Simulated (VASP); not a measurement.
# Cu (P6_3/mmc) in VASP: relaxation of cell and atoms with LDA

Aim: the relaxation of cell and atoms of Cu with LDA.

All numbers are computed with VASP 6.6.1; they aren't measurements. Logs are shortened: lines on timing, memory, paths and dates and some standing lists are left out, and cuts for length are marked.

## Step 1: The cell of the first run

It takes space group P6_3/mmc (No. 194, hexagonal). Conventional cell: a = 2.560 Å, b = 2.560 Å, c = 4.180 Å, α = 90.00°, β = 90.00°, γ = 120.00°. Within 3.4 Å of Cu (site symmetry -6m2) lie 12 Cu at 2.56 Å.

This isn't the form of Cu at room conditions, which is fcc.

## Step 2: Relaxation of cell and atoms, LDA

Contents of INCAR:

```
  ALGO = Normal
  EDIFF = 1E-7
  EDIFFG = -0.01
  ENCUT = 600
  GGA = CA
  GGA_COMPAT = F
  IBRION = 2
  ISIF = 3
  ISMEAR = 0
  LASPH = T
  LCHARG = F
  LREAL = F
  LWAVE = F
  NELM = 120
  NELMIN = 4
  NSW = 60
  PREC = Accurate
  SIGMA = 0.1
```

Contents of KPOINTS:

```
k-points
0
Gamma
  11 11 6
```

Contents of POSCAR:

```
Cu
1.0
    2.5600000000      0.0000000000      0.0000000000
   -1.2800000000      2.2170250337      0.0000000000
    0.0000000000      0.0000000000      4.1804800000
Cu
2
Direct
    0.3333333333      0.6666666667      0.2500000000
    0.6666666667      0.3333333333      0.7500000000
```

Potentials or basis: VASP PAW LDA potentials, release 64 (Cu).

Command:

```bash
> cat potpaw_LDA.64/Cu/POTCAR > POTCAR
> mpirun -np 1 vasp_std > vasp.out
```

OUTCAR:

```text
EDIFF = 1E-7
   EDIFFG = -0.01
   ENCUT = 600
   GGA = CA
   IBRION = 2
   ISIF = 3
   ISMEAR = 0
   LASPH = T
   LREAL = F
   NELM = 120
   NELMIN = 4
   NSW = 60
   PREC = Accurate

 ion  position               nearest neighbor table
   1  0.333  0.667  0.250-   2 2.56   2 2.56   2 2.56   2 2.56   2 2.56   2 2.56
   2  0.667  0.333  0.750-   1 2.56   1 2.56   1 2.56   1 2.56   1 2.56   1 2.56

  LATTYP: Found a hexagonal cell.
 ALAT       =     2.5600000000
 C/A-ratio  =     1.6330000000

  Lattice vectors:

 A1 = (   2.5600000000,   0.0000000000,   0.0000000000)
 A2 = (  -1.2800000000,   2.2170250337,   0.0000000000)
 A3 = (   0.0000000000,   0.0000000000,   4.1804800000)

Analysis of symmetry for initial positions (statically):
=====================================================================
 Subroutine PRICEL returns:
 Original cell was already a primitive cell.

 Routine SETGRP: Setting up the symmetry group for a
 hexagonal supercell.

 Subroutine GETGRP returns: Found 24 space group operations
 (whereof 12 operations were pure point group operations)
 out of a pool of 24 trial point group operations.

The static configuration has the point symmetry D_3d.
 The point group associated with its full space group is D_6h.

Analysis of symmetry for dynamics (positions and initial velocities):
=====================================================================
 Subroutine PRICEL returns:
 Original cell was already a primitive cell.

 Routine SETGRP: Setting up the symmetry group for a
 hexagonal supercell.

 Subroutine GETGRP returns: Found 24 space group operations
 (whereof 12 operations were pure point group operations)
 out of a pool of 24 trial point group operations.

The dynamic configuration has the point symmetry D_3d.
 The point group associated with its full space group is D_6h.

 Subroutine INISYM returns: Found 24 space group operations
 (whereof 12 operations are pure point group operations),
 and found     1 'primitive' translations

----------------------------------------------------------------------------------------

                                     Primitive cell

  volume of cell :      23.7267

  direct lattice vectors                    reciprocal lattice vectors
     2.560000000  0.000000000  0.000000000     0.390625000  0.225527449  0.000000000
    -1.280000000  2.217025034  0.000000000     0.000000000  0.451054898  0.000000000
     0.000000000  0.000000000  4.180480000     0.000000000  0.000000000  0.239206981

  length of vectors
     2.560000000  2.560000000  4.180480000     0.451054898  0.451054898  0.239206981

  position of ions in fractional coordinates (direct lattice)
     0.333333333  0.666666667  0.250000000
     0.666666667  0.333333333  0.750000000

  ion indices of the primitive-cell ions
   primitive index   ion index
                 1           1
                 2           2

----------------------------------------------------------------------------------------

 KPOINTS: k-points

Automatic generation of k-mesh.
 Grid dimensions read from file:
 generate k-points for:   11   11    6

 Generating k-lattice:

  Cartesian coordinates                     Fractional coordinates (reciprocal lattice)
     0.035511364  0.020502495  0.000000000     0.090909091  0.000000000  0.000000000
     0.000000000  0.041004991  0.000000000     0.000000000  0.090909091  0.000000000
     0.000000000  0.000000000  0.039867830     0.000000000  0.000000000  0.166666667

  Length of vectors
     0.041004991  0.041004991  0.039867830

  Shift w.r.t. Gamma in fractional coordinates (k-lattice)
     0.000000000  0.000000000  0.000000000

 Subroutine IBZKPT returns following result:
 ===========================================

 Found     64 irreducible k-points:

 Following reciprocal coordinates:
            Coordinates               Weight
  0.000000  0.000000  0.000000      1.000000
  0.090909  0.000000  0.000000      6.000000
  0.181818  0.000000  0.000000      6.000000
  0.272727  0.000000  0.000000      6.000000
  0.363636  0.000000  0.000000      6.000000
  0.454545  0.000000  0.000000      6.000000
[... 16 lines left out ...]
  0.090909  0.090909  0.166667     12.000000
  0.181818  0.090909  0.166667     24.000000
 [... further k-points ...]
   k-points           NKPTS =     64   k-points in BZ     NKDIM =     64   number of bands    NBANDS=     15
   number of dos      NEDOS =    301   number of ions     NIONS =      2
   total plane-waves  NPLWV =  14400
   dimension x,y,z NGX =    20 NGY =   20 NGZ =   36
   dimension x,y,z NGXF=    40 NGYF=   40 NGZF=   72
   ions per type =               2
   NGX,Y,Z   is equivalent  to a cutoff of  12.99, 12.99, 14.32 a.u.
   NGXF,Y,Z  is equivalent  to a cutoff of  25.98, 25.98, 28.63 a.u.
 SYSTEM =  unknown system
   PREC   = accura    normal or accurate (medium, high low for compatibility)
   ISTART =      0    job   : 0-new  1-cont  2-samecut
   ICHARG =      2    charge: 1-file 2-atom 10-const
   ISPIN  =      1    spin polarized calculation?
   LNONCOLLINEAR =      F non collinear calculations
   LSORBIT =      F    spin-orbit coupling
   LASPH  =      T    aspherical Exc in radial PAW
   ENCUT  =  600.0 eV  44.10 Ry    6.64 a.u.   5.11  5.11  8.35*2*pi/ulx,y,z
   NELM   =    120;   NELMIN=  4; NELMDL= -5     # of ELM steps
   EDIFF  = 0.1E-06   stopping-criterion for ELM
   LREAL  =      F    real-space projection
   EDIFFG = -.1E-01   stopping-criterion for IOM
   NSW    =     60    number of steps for IOM
   IBRION =      2    ionic relax: 0-MD 1-quasi-New 2-CG
   NFREE  =      1    steps in history (QN), initial steepest desc. (CG)
   ISIF   =      3    stress and relaxation
   ISYM   =      2    0-nonsym 1-usesym 2-fastsym
   POTIM  = 0.5000    time-step for ionic-motion
   TEBEG  =    0.0;   TEEND  =   0.0 temperature during run
   PSTRESS=    0.0 pullay stress
   NELECT =      22.0000    total number of electrons
   NUPDOWN=      -1.0000    fix difference up-down
   EMIN   =  10.00;   EMAX   =-10.00  energy-range for DOS
   EFERMI =   0.00;   METHOD = LEGACY
   ISMEAR =     0;   SIGMA  =   0.10  broadening in eV -4-tet -1-fermi 0-gaus
   EFERMI_NEDOS =   21; number of points for ismear=-14 and -15
   IALGO  =     38    algorithm
   IMIX   =      4    mixing-type and parameters
     AMIX     =   0.40;   BMIX     =  1.00
     AMIX_MAG =   1.60;   BMIX_MAG =  1.00
  volume/ion in A,a.u.               =      11.86        80.06
  Fermi-wavevector in a.u.,A,eV,Ry     =   1.596382  3.016725 34.673570  2.548435
  Thomas-Fermi vector in A             =   2.694153
   LORBIT       =      0    0 simple, 1 ext, 2 COOP (PROOUT), +10 PAW based schemes
   GGA     = CA    functional components
   LHFCALC =     F    Hartree Fock is set to
   AEXX    =    0.0000 exact exchange contribution
   IVDW    =     0    specifies the selected vdW correction
   LEPSILON=     F    determine dielectric tensor
   LRPA    =     F    only Hartree local field effects (RPA)
 conjugate gradient relaxation of ions
 non-spin polarized calculation
 Gauss-broadening in eV      SIGMA  =   0.10
  energy-cutoff  :      600.00
  volume of cell :       23.73
 maximum number of plane-waves:       803
   NGX = 11   NGY = 11   NGZ = 17

--------------------------------------- Ionic step        1  -------------------------------------------

 number of electron      22.0000010 magnetization

 Free energy of the ion-electron system (eV)
  ---------------------------------------------------
  ext. energy  EPLUGINS =         0.00000000
  ---------------------------------------------------
  free energy    TOTEN  =        -9.32562696 eV

  energy without entropy =       -9.32156509  energy(sigma->0) =       -9.32359602

------------------------ aborting loop because EDIFF is reached ----------------------------------------

  FORCE on cell =-STRESS in cart. coord.  units (eV):
  Direction    XX          YY          ZZ          XY          YZ          ZX
  --------------------------------------------------------------------------------------
  -------------------------------------------------------------------------------------
  Total       -1.9235399     -1.9235399     -1.5453068      0.0000000     -0.0000000      0.0000000
  in kB     -129.8898043   -129.8898043   -104.3490729      0.0000000     -0.0000000      0.0000000
  external PRESSURE =    -121.3762272 kB  Pullay stress =       0.0000000 kB
[... 237 lines left out ...]
  energy  without entropy=       -9.3989817074  energy(sigma->0) =       -9.40121098

--------------------------------------- Ionic step        8  -------------------------------------------

 number of electron      21.9999998 magnetization

 Free energy of the ion-electron system (eV)
  ---------------------------------------------------
  ext. energy  EPLUGINS =         0.00000000
  ---------------------------------------------------
  free energy    TOTEN  =        -9.40345364 eV

  energy without entropy =       -9.39899797  energy(sigma->0) =       -9.40122580

 E-fermi :   8.4335     XC(G=0): -13.5565

 val. band max:        8.4315965931   @ k =   0.2727   0.1818   0.5000
 cond. band min:       8.4743349134   @ k =   0.4545   0.0000   0.5000
 fundamental gap:      0.0427383203
 Fermi energy:         8.4335025655

 k-point     1 :       0.0000    0.0000    0.0000
  band No.  band energies     occupation
      1      -1.6086      2.00000
      2       2.7342      2.00000
      3       4.9598      2.00000
      4       5.0759      2.00000
      5       5.0759      2.00000
      6       5.3007      2.00000
      7       5.3007      2.00000
      8       5.6758      2.00000
      9       5.6758      2.00000
     10       6.4842      2.00000
     11       6.4842      2.00000
     12       7.0180      2.00000
     13      12.2824      0.00000
     14      30.5806      0.00000
     15      31.4196      0.00000
[... 397 lines left out ...]
 k-point    24 :       0.1818    0.0909    0.1667
  band No.  band energies     occupation
      1       0.5142      2.00000
      2       3.5729      2.00000
      3       4.1885      2.00000
      4       4.4884      2.00000
      5       4.9589      2.00000
      6       5.1889      2.00000
      7       5.4270      2.00000
      8       5.6630      2.00000
      9       5.9216      2.00000
     10       5.9790      2.00000
     11       6.5266      2.00000
     12       9.3072      0.00000
     13      15.1717      0.00000
     14      20.8291      0.00000
     15      23.3404      0.00000

 [... further k-points ...]

------------------------ aborting loop because EDIFF is reached ----------------------------------------

  FORCE on cell =-STRESS in cart. coord.  units (eV):
  Direction    XX          YY          ZZ          XY          YZ          ZX
  --------------------------------------------------------------------------------------
  -------------------------------------------------------------------------------------
  Total       -0.0024214     -0.0024214     -0.0010747      0.0000000      0.0000000     -0.0000000
  in kB       -0.1773187     -0.1773187     -0.0786972      0.0000000      0.0000000     -0.0000000
  external PRESSURE =      -0.1444449 kB  Pullay stress =       0.0000000 kB
[... 17 lines left out ...]
  FREE ENERGIE OF THE ION-ELECTRON SYSTEM (eV)
  ---------------------------------------------------
  free  energy   TOTEN  =        -9.4034536398 eV

  energy  without entropy=       -9.3989979650  energy(sigma->0) =       -9.40122580

 reached required accuracy - stopping structural energy minimisation
```

It took 99 s on 1 thread of Intel Xeon 8481C, shared host; peak memory 0.15 GiB.

Results:

| Property | Result |
| --- | --- |
| Free energy | -9.4035 eV |
| Relaxed volume | 10.94 Å³/atom |
| Relaxed cell | a = 2.482 Å, b = 2.482 Å, c = 4.102 Å, α = 90.00°, β = 90.00°, γ = 120.00° |
| Space group after relaxing (to 0.1 Å) | P6_3/mmc (No. 194) |
| Energy gained by relaxing | 38.9 meV/atom |
| Ionic steps | 8 |
| Pressure after relaxing | 0.0 GPa |
| Band gap on the k mesh | zero (bands 11 and 12 overlap by 5.73 eV) |

The path:
```tsv
step	energy change (eV)	largest force (eV/Å)	pressure (GPa)	volume (Å³)
1	0.0000	0.0000	-12.14	23.73
2	-0.0424	0.0000	10.81	20.77
3	-0.0774	0.0000	0.04	21.87
4	-0.0773	0.0000	0.29	21.84
5	-0.0777	0.0000	0.30	21.84
6	-0.0778	0.0000	0.26	21.85
7	-0.0778	0.0000	-0.19	21.90
8	-0.0778	0.0000	-0.01	21.88
```

Final structure:
```
Cu
1.0
     2.48167    0.00000    0.00000
    -1.24083    2.14919    0.00000
     0.00000    0.00000    4.10210
Cu
2
Direct
  0.33333 0.66667 0.25000
  0.66667 0.33333 0.75000
```

The gap in the log of VASP goes by the Fermi energy; the results here count the filled bands.